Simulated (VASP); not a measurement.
# LiB4O2 (I4/mmm) in VASP: further runs, part 2 of 2

VASP 6.6.1. The steps go on from the part before.

**4. Relaxation of cell and atoms, PBE**

This run uses another cell than the first one, of 7.23 Å³/atom.

File INCAR:

```
PREC = Accurate
ENCUT = 600
EDIFF = 1E-6
ISMEAR = 0
SIGMA = 0.1
LREAL = F
LASPH = T
NELM = 60
ALGO = Normal
ISIF = 3
LWAVE = F
LCHARG = F
GGA = PE
IBRION = 2
NSW = 90
EDIFFG = -0.04
```

File KPOINTS:

```
regular mesh
0
Gamma
  8 8 8
```

File POSCAR:

```
LiB4O2
1.0
   -1.5711004667      1.5711004667      5.1239877668
    1.5711004667     -1.5711004667      5.1239877668
    1.5711004667      1.5711004667     -5.1239877668
Li B O
1 4 2
Direct
    0.0000000000      0.0000000000      0.0000000000
    0.5000000000      0.0000000000      0.5000000000
    0.0000000000      0.5000000000      0.5000000000
    0.1533100000      0.1533100000      0.0000000000
    0.8466900000      0.8466900000      0.0000000000
    0.3537700000      0.3537700000      0.0000000000
    0.6462300000      0.6462300000      0.0000000000
```

Potentials or basis: VASP PAW PBE potentials, release 64 (Li_sv, B, O).

Launch:

```
> cat potpaw_PBE.64/Li_sv/POTCAR potpaw_PBE.64/B/POTCAR potpaw_PBE.64/O/POTCAR > POTCAR
> mpirun -np 1 vasp_std > vasp.out
```

OUTCAR:

```text
PREC = Accurate
   ENCUT = 600
   EDIFF = 1E-6
   ISMEAR = 0
   LREAL = F
   LASPH = T
   NELM = 60
   ISIF = 3
   GGA = PE
   IBRION = 2
   NSW = 90
   EDIFFG = -0.04

 ion  position               nearest neighbor table
   1  0.000  0.000  0.000-   2 1.57   3 1.57   3 1.57   2 1.57   4 1.57   5 1.57
   2  0.500  0.000  0.500-   1 1.57   1 1.57
   3  0.000  0.500  0.500-   1 1.57   1 1.57
   4  0.153  0.153  0.000-   1 1.57   6 2.05
   5  0.847  0.847  0.000-   1 1.57   7 2.05
   6  0.354  0.354  0.000-   4 2.05
   7  0.646  0.646  0.000-   5 2.05

  LATTYP: Found a body centered tetragonal cell.
 ALAT       =     3.1422009334
 C/A-ratio  =     3.2614004485

  Lattice vectors:

 A1 = (  -1.5711004667,   1.5711004667,   5.1239877668)
 A2 = (   1.5711004667,  -1.5711004667,   5.1239877668)
 A3 = (   1.5711004667,   1.5711004667,  -5.1239877668)

Analysis of symmetry for initial positions (statically):
=====================================================================
 Subroutine PRICEL returns:
 Original cell was already a primitive cell.

 Routine SETGRP: Setting up the symmetry group for a
 body centered tetragonal supercell.

 Subroutine GETGRP returns: Found 16 space group operations
 (whereof 16 operations were pure point group operations)
 out of a pool of 16 trial point group operations.

The static configuration has the point symmetry D_4h.

Analysis of symmetry for dynamics (positions and initial velocities):
=====================================================================
 Subroutine PRICEL returns:
 Original cell was already a primitive cell.

 Routine SETGRP: Setting up the symmetry group for a
 body centered tetragonal supercell.

 Subroutine GETGRP returns: Found 16 space group operations
 (whereof 16 operations were pure point group operations)
 out of a pool of 16 trial point group operations.

[... 122 lines left out ...]
   NUPDOWN=      -1.0000    fix difference up-down
   EMIN   =  10.00;   EMAX   =-10.00  energy-range for DOS
   EFERMI =   0.00;   METHOD = LEGACY
   ISMEAR =     0;   SIGMA  =   0.10  broadening in eV -4-tet -1-fermi 0-gaus
   EFERMI_NEDOS =   21; number of points for ismear=-14 and -15
   IALGO  =     38    algorithm
   IMIX   =      4    mixing-type and parameters
     AMIX     =   0.40;   BMIX     =  1.00
     AMIX_MAG =   1.60;   BMIX_MAG =  1.00
  volume/ion in A,a.u.               =       7.23        48.77
  Fermi-wavevector in a.u.,A,eV,Ry     =   1.327916  2.509398 23.991998  1.763362
  Thomas-Fermi vector in A             =   2.457193
   LORBIT       =      0    0 simple, 1 ext, 2 COOP (PROOUT), +10 PAW based schemes
   GGA     = PE    functional components
   LHFCALC =     F    Hartree Fock is set to
   AEXX    =    0.0000 exact exchange contribution
   IVDW    =     0    specifies the selected vdW correction
   LEPSILON=     F    determine dielectric tensor
   LRPA    =     F    only Hartree local field effects (RPA)
 conjugate gradient relaxation of ions
 non-spin polarized calculation
 Gauss-broadening in eV      SIGMA  =   0.10
  energy-cutoff  :      600.00
  volume of cell :       50.59
 maximum number of plane-waves:      1704
 NGX is ok and might be reduce to    48

--------------------------------------- Ionic step        1  -------------------------------------------

 number of electron      27.0000001 magnetization

 Free energy of the ion-electron system (eV)
  ---------------------------------------------------
  ext. energy  EPLUGINS =         0.00000000
  ---------------------------------------------------
  free energy    TOTEN  =       -21.88821795 eV

  energy without entropy =      -21.87848971  energy(sigma->0) =      -21.88335383

------------------------ aborting loop because EDIFF is reached ----------------------------------------

  FORCE on cell =-STRESS in cart. coord.  units (eV):
  Direction    XX          YY          ZZ          XY          YZ          ZX
  --------------------------------------------------------------------------------------
  -------------------------------------------------------------------------------------
  Total       12.3732073     12.3732073      8.2820745      0.0000000      0.0000000      0.0000000
  in kB      391.8473202    391.8473202    262.2851625      0.0000000      0.0000000      0.0000000
  external PRESSURE =     348.6599343 kB  Pullay stress =       0.0000000 kB
[... 1073 lines left out ...]
      6      -3.8909      2.00000
[... 9 lines left out ...]
     16       3.7577      0.00000
     17       4.0326      0.00000

 [... further k-points ...]

[... ionic steps 4 to 34 ...]

--------------------------------------- Ionic step       35  -------------------------------------------

 number of electron      26.9999998 magnetization

------------------------ aborting loop because EDIFF is reached ----------------------------------------
[... 77 lines left out ...]
--------------------------------------- Ionic step       37  -------------------------------------------

 number of electron      26.9999998 magnetization

 Free energy of the ion-electron system (eV)
  ---------------------------------------------------
  ext. energy  EPLUGINS =         0.00000000
  ---------------------------------------------------
  free energy    TOTEN  =       -32.51437391 eV

  energy without entropy =      -32.50127876  energy(sigma->0) =      -32.50782634

 E-fermi :   1.4798     XC(G=0):  -9.5082

 val. band max:        1.4631241536   @ k =   0.3750   0.2500  -0.0000
 cond. band min:       1.5137315672   @ k =  -0.2500   0.3750   0.2500
 fundamental gap:      0.0506074136
 Fermi energy:         1.4798291442
[... 514 lines left out ...]
  FREE ENERGIE OF THE ION-ELECTRON SYSTEM (eV)
  ---------------------------------------------------
  free  energy   TOTEN  =       -32.5143739141 eV

  energy  without entropy=      -32.5012787574  energy(sigma->0) =      -32.50782634

 reached required accuracy - stopping structural energy minimisation
```

Wall time 25 min (1 thread of Intel Xeon 6975P-C (Granite Rapids), shared host); peak memory 0.37 GiB.

What came out:

| Item | Value |
| --- | --- |
| Free energy | -32.5144 eV |
| Relaxed volume | 11.47 Å³/atom |
| Relaxed cell | a = 6.113 Å, b = 6.113 Å, c = 6.113 Å, α = 143.52°, β = 143.52°, γ = 52.54° |
| Space group after relaxing (to 0.1 Å) | I4/mmm (No. 139) |
| Pressure after relaxing | 0.2 GPa |
| Largest force after relaxing | 0.029 eV/Å |
| Band gap on the k mesh | zero (an odd number of electrons rules out a gap without spin polarisation) |

Forces on the atoms (eV/Å):
```
Li   0.000  0.000  0.000
B    0.000  0.000  0.000
B    0.000  0.000  0.000
B    0.000  0.000 -0.007
B    0.000  0.000  0.007
O    0.000  0.000 -0.029
O    0.000  0.000  0.029
```

Final structure:
```
Li B O
1.0
    -1.91329    1.91329    5.48205
     1.91329   -1.91329    5.48205
     1.91329    1.91329   -5.48205
Li B O
1 4 2
Direct
  0.00000 0.00000 0.00000
  0.50000 0.00000 0.50000
  0.00000 0.50000 0.50000
  0.17370 0.17370 0.00000
  0.82630 0.82630 0.00000
  0.28563 0.28563 0.00000
  0.71437 0.71437 0.00000
```

Caveat: the cutoff is under 1.25 times the usual one of these potentials, so pressure, stress and relaxed cells hold a basis-set (Pulay) error; the volume moved by over 15 % at a fixed basis, so the end points are rough; an odd number of electrons without spin polarisation forces a metal; a magnetic or distorted state may lie lower.

**5. Single point, PBE**

File INCAR:

```
SYSTEM = LiB4O2
  ALGO = Normal
  EDIFF = 1E-6
  ENCUT = 520
  GGA = PE
  ISIF = 2
  ISMEAR = 0
  LASPH = .True.
  LCHARG = .True.
  LELF = .True.
  LREAL = .False.
  LVHAR = .True.
  LWAVE = .False.
  NBANDS = 22
  NELM = 100
  PREC = Accurate
  SIGMA = 0.1
```

File KPOINTS:

```
k-points
0
Gamma
  14 14 14
  0 0 0
```

File POSCAR:

```
LiB4O2
1.0
   -2.0176778244      2.0176778244      5.5192371342
    2.0176778244     -2.0176778244      5.5192371342
    2.0176778244      2.0176778244     -5.5192371342
Li B O
1 4 2
Direct
    0.0000000000      0.0000000000      0.0000000000
    0.5000000000      0.0000000000      0.5000000000
    0.0000000000      0.5000000000      0.5000000000
    0.1765530342      0.1765530342      0.0000000000
    0.8234469658      0.8234469658      0.0000000000
    0.2875150157      0.2875150157      0.0000000000
    0.7124849843      0.7124849843      0.0000000000
```

Launch:

```
> cat potpaw_PBE.64/Li_sv/POTCAR potpaw_PBE.64/B/POTCAR potpaw_PBE.64/O/POTCAR > POTCAR
> mpirun -np 1 vasp_std > vasp.out
```

Wall time 6.8 min (1 thread of Intel Xeon 6975P-C (Granite Rapids), shared host); peak memory 0.61 GiB.

It converged, with:

```
Free energy            : -32.7703 eV
Largest force          : 0.088 eV/Å
Band gap on the k mesh : zero (an odd number of electrons rules out a gap without spin polarisation)
```

Forces in eV/Å, atoms in the order of the input:
```
Li   0.000  0.000  0.000
B    0.000  0.000  0.000
B    0.000  0.000  0.000
B    0.000  0.000 -0.067
B    0.000  0.000  0.067
O    0.000  0.000  0.088
O    0.000  0.000 -0.088
```

Levels at points of the mesh, in eV from the Fermi level:
```csv
k point,band 10,band 11,band 12,band 13,band 14,band 15,band 16,band 17,band 18,band 19
"(0.00, 0.00, 0.00)",-2.45,-2.21,-2.21,-1.63,-1.63,-0.21,2.42,3.61,3.93,3.93
"(0.50, 0.00, 0.00)",-3.30,-3.25,-2.25,-0.46,-0.24,0.81,1.69,2.43,3.05,3.28
"(0.50, 0.50, 0.00)",-3.65,-2.26,-1.94,-1.94,-1.11,0.04,1.42,2.51,4.34,4.81
"(0.50, 0.50, 0.50)",-2.48,-2.18,-2.18,-1.15,-1.15,0.16,2.62,3.79,3.79,3.85
```

Caveat: the cutoff is under 1.25 times the usual one of these potentials, so pressure, stress and relaxed cells hold a basis-set (Pulay) error; an odd number of electrons without spin polarisation forces a metal; a magnetic or distorted state may lie lower.

**6. The runs side by side**

| task | cell | k mesh | cutoff (eV) | gap on the mesh (eV) | largest force (eV/Å) |
| --- | --- | --- | --- | --- | --- |
| single point | a = 6.190 Å, angles 141.8, 141.8, 55.1°, 7 atoms, atomic positions A | 8 × 8 × 8 | 520 | none | 0.09 |
| single point | a = 4.473 Å, angles 121.5, 121.5, 87.4°, 7 atoms, atomic positions B | 12 × 12 × 12 | 520 | none | 0.04 |
| relaxation of cell and atoms | relaxed from a = 5.585 Å, angles 147.3, 147.3, 46.9°, 7 atoms, atomic positions C | 8 × 8 × 8 | 600 | none | 0.03 |
| single point | a = 6.213 Å, angles 142.1, 142.1, 54.7°, 7 atoms, atomic positions D | 14 × 14 × 14 | 520 | none | 0.09 |

Alike in all rows: level PBE; potentials or basis VASP PAW PBE potentials, release 64 (Li_sv, B, O); no spin polarisation; smearing gaussian 0.1 eV.

Caveats: the cutoff is under 1.25 times the usual one of these potentials, so pressure, stress and relaxed cells hold a basis-set (Pulay) error; an odd number of electrons without spin polarisation forces a metal; a magnetic or distorted state may lie lower; the volume moved by over 15 % at a fixed basis, so the end points are rough (at least some runs).

Absolute energies hang on the potentials; compare differences alone.

The gap in the log of VASP goes by the Fermi energy; the results here count the filled bands.